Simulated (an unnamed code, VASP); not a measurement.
C in VASP and in the unnamed code

The input POSCAR:

```
C
1.0
    0.0000000000      1.7801417069      1.8246452496
    1.7801417069      0.0000000000      1.8246452496
    1.7801417069      1.7801417069      0.0000000000
C
2
Direct
    0.5000000000      0.5000000000      0.5000000000
    0.7500000000      0.7500000000      0.7500000000
```

File INCAR.step1:

```
PREC = Accurate
ENCUT = 1430
ISMEAR = 0
SIGMA = 0.05
LREAL = F
LASPH = T
NELM = 120
NBANDS = 11
GGA = PE
ALGO = Normal
EDIFF = 1E-5
LWAVE = T
LCHARG = F
GGA_COMPAT = F
```

INCAR.step2

```
PREC = Accurate
ENCUT = 1430
EDIFF = 1E-6
ISMEAR = 0
SIGMA = 0.05
LREAL = F
LASPH = T
NELM = 120
ALGO = Normal
ISIF = 2
LWAVE = F
LCHARG = T
METAGGA = R2SCAN
LMIXTAU = T
LELF = T
LVHAR = T
NBANDS = 11
ISTART = 1
GGA_COMPAT = F
```

KPOINTS

```
regular mesh
0
Gamma
  12 12 12
```

Input for the unnamed code:

```yaml
crystal:
  lattice:
    - [0.0, 1.7801417069, 1.8246452496]
    - [1.7801417069, 0.0, 1.8246452496]
    - [1.7801417069, 1.7801417069, 0.0]
  atoms:
    - { symbol: C, position: [0.5, 0.5, 0.5] }
    - { symbol: C, position: [0.75, 0.75, 0.75] }
basis:
  ecutwfc: 500
kpoints:
  mp_grid: { grid: [12, 12, 12] }
hamiltonian:
  xc: r2scan
scf:
  occupations: { method: gaussian, width: 0.05 }
output:
  forces: true
  stress: true
  eigenvalues: true
```

Change from the starting cell: strain +0.000 along x and y, +0.025 along z, atoms carried along.

Alike in both runs: task single point; functional r2SCAN; k mesh 12 × 12 × 12; occupations gaussian, width 0.05 eV; no spin polarisation.

|  | VASP | unnamed code |
| --- | --- | --- |
| version | VASP 6.6.1 | unnamed code |
| potentials or method | VASP PAW PBE potentials, release 64 (C_h) | scalar-relativistic, plane waves, PAW |
| plane-wave cutoff (eV) | 1430 | 500 |
| valence electrons in the cell | 8 | 8 |

The unnamed code gave:

* gap on the k mesh at the Fermi level (eV): 4.00
* least direct gap on the mesh (eV): 5.59
* pressure (GPa): -10.6
* traceless stress, the component that is largest in VASP (GPa): -16.28

Q: Which values does VASP return?

A: gap on the k mesh at the Fermi level (eV): 4.00; least direct gap on the mesh (eV): 5.59; pressure (GPa): -11.2; traceless stress, the component that is largest in VASP (GPa): -16.32.

VASP's potentials were made for PBE, not for r2SCAN.

How long it took:

|  | VASP | unnamed code |
| --- | --- | --- |
| wall time | not given | 1.4 s |
| run on | 1 core | 2 threads |
| processor | Intel Xeon Platinum 8259CL (Skylake/Cascade Lake) | virtual AMD Turin (Zen 5) |
| launch command | `mpirun -np 1 vasp_std > vasp.out` | `dft run input.yaml --threads 2 --pin off --max-ram 5120MiB --backend cpu --events-out ev --progress --plain --runs-dir out` |

Each run was timed once on a host shared with other jobs, which can slow it. A run may also have computed things that aren't shown. The unnamed code was a development build.
